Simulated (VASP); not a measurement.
Li, 2 atoms in the cell. Symmetry: Im-3m, No. 229, cubic system. Conventional cell: a = 3.475 Å, b = 3.475 Å, c = 3.475 Å, α = 90.00°, β = 90.00°, γ = 90.00°. Li (site symmetry m-3m) has 14 Li at 3.01 to 3.47 Å within 4.0 Å. 

* Program: VASP 6.6.1
* Task: single point
* Functional: r2SCAN
* Potentials or basis: VASP PAW PBE potentials, release 64 (Li_sv)
* Cutoff: 830 eV
* k mesh: 6 × 6 × 6
* Occupations: fermi-dirac, width 0.1 eV
* Spin: no spin polarisation
* Dipole correction: no
* Further INCAR settings: ALGO = Normal; EDIFF = 1e-06; NBANDS = 10

Potentials or basis: VASP PAW PBE potentials, release 64 (Li_sv).

The run is started by

```bash
$ cat potpaw_PBE.64/Li_sv/POTCAR > POTCAR
$ cp INCAR.step1 INCAR
$ mpirun -np 1 vasp_std > vasp.out
$ cp INCAR.step2 INCAR
$ mpirun -np 1 vasp_std > vasp.out
```

Hardware: 1 thread of Intel(R) Xeon(R) Processor (Emerald Rapids) (shared host).

Task: How long does it take, and how much memory?

Result: Run time: 96 s on 1 thread of Intel(R) Xeon(R) Processor (Emerald Rapids) (shared host), peak memory 0.21 GiB. Counts: k points 20.
